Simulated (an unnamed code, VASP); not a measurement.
**One calculation of YW3, two programs**

```
CELL_PARAMETERS angstrom
4.76188 0.00000 0.00000
0.00000 4.76188 0.00000
0.00000 0.00000 3.19121
ATOMIC_POSITIONS crystal
Y 0.00000 0.00000 0.00000
W 0.00000 0.50000 0.50000
W 0.50000 0.00000 0.50000
W 0.50000 0.50000 0.00000
```

Alike in both runs: functional PBE; k mesh 4 × 4 × 6; occupations gaussian, width 0.1 eV; no spin polarisation.

The unnamed code relaxed the structure, and its values are those at the end. VASP's run is a single point on that final structure, the one shown.

```csv
,VASP,unnamed code
version,VASP 6.6.1,unnamed code
potentials or method,"VASP PAW PBE potentials, release 64 (Y_sv, W_sv)","scalar-relativistic, plane waves, PAW"
plane-wave cutoff (eV),520,420
valence electrons in the cell,53,53
```

|  | VASP | unnamed code | unnamed code less VASP |
| --- | --- | --- | --- |
| gap on the k mesh at the Fermi level (eV) | none | none | - |
| pressure (GPa) | -0.1 | -0.1 | -0.05 |

A gap of «none» marks a metal or a gap that the smearing closes.

Neither program's run includes spin-orbit coupling.

Time and hardware:

|  | unnamed code | VASP |
| --- | --- | --- |
| wall time | 10 s | not given |
| run on | 1 thread | 1 core |
| processor | Arm Neoverse V2 | Intel Xeon Platinum 8488C (Sapphire Rapids) |
| launch command | `dft run input.yaml --threads 1 --pin off --max-ram 2560MiB --backend cpu --events-out ev --progress --plain --runs-dir out` | `mpirun -np 1 vasp_std > vasp.out` |

Each run was timed once on a host shared with other jobs, which can slow it. The unnamed code's time covers its whole relaxation, of 4 steps. The unnamed code was a development build. These times show the scale of the cost.
